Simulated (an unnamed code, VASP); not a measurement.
# TiSi16 in VASP and in the unnamed code

```xyz
17
Lattice="0.0000 5.4300 5.4300 5.4300 0.0000 5.4300 5.4300 5.4300 0.0000" Properties=species:S:1:pos:R:3 pbc="T T T"
Si   -0.0410   -0.0417    0.0456
Si    1.3583    1.3576    1.3947
Si    2.7573    2.7570    0.0426
Si    4.0724    4.0707    1.3596
Si    2.7331   -0.0130    2.7039
Si    4.0404    1.3604    4.0780
Si    5.3904    2.7588    2.6773
Si    6.7882    4.1091    4.0753
Si   -0.0123    2.7322    2.7040
Si    1.3614    4.0395    4.0778
Si    2.7598    5.3890    2.6765
Si    4.1094    6.7873    4.0752
Si    2.7357    2.7349    5.4529
Si    4.0771    4.0762    6.7947
Si    5.4171    5.4164    5.4508
Si    6.7911    6.7901    6.7576
Ti    6.7888    6.7876    9.5056
```

Alike in both runs: functional PBEsol; k mesh 2 × 2 × 2; occupations fermi-dirac, width 0.02 eV; no spin polarisation.

The unnamed code relaxed the structure, and its values are those at the end. VASP's run is a single point on that final structure, the one shown.

|  | VASP | unnamed code |
| --- | --- | --- |
| version | VASP 6.6.1 | unnamed code |
| potentials or method | VASP PAW PBE potentials, release 64 (Si, Ti_sv) | scalar-relativistic, plane waves, PAW |
| plane-wave cutoff (eV) | 520 | 420 |
| valence electrons in the cell | 76 | 76 |

|  | VASP | unnamed code | unnamed code less VASP |
| --- | --- | --- | --- |
| rms of the force components (eV/Å) | 0.018 | 0.017 | -0.0013 |

VASP's potentials were made for PBE, not for PBEsol, and the unnamed code warns of the same on its side.

The k mesh is coarse, so the values compare programs but aren't converged.

How long it took:

- unnamed code: 34 s of wall time on 1 thread of an Arm Neoverse V1, started by `dft run input.yaml --threads 1 --pin off --max-ram 3072MiB --backend cpu --events-out ev --progress --plain --runs-dir out`.

Each time is that of a single run on a shared host, so it is rough. The unnamed code's time covers its whole relaxation, of 4 steps. The unnamed code was a development build. These times show the scale of the cost.
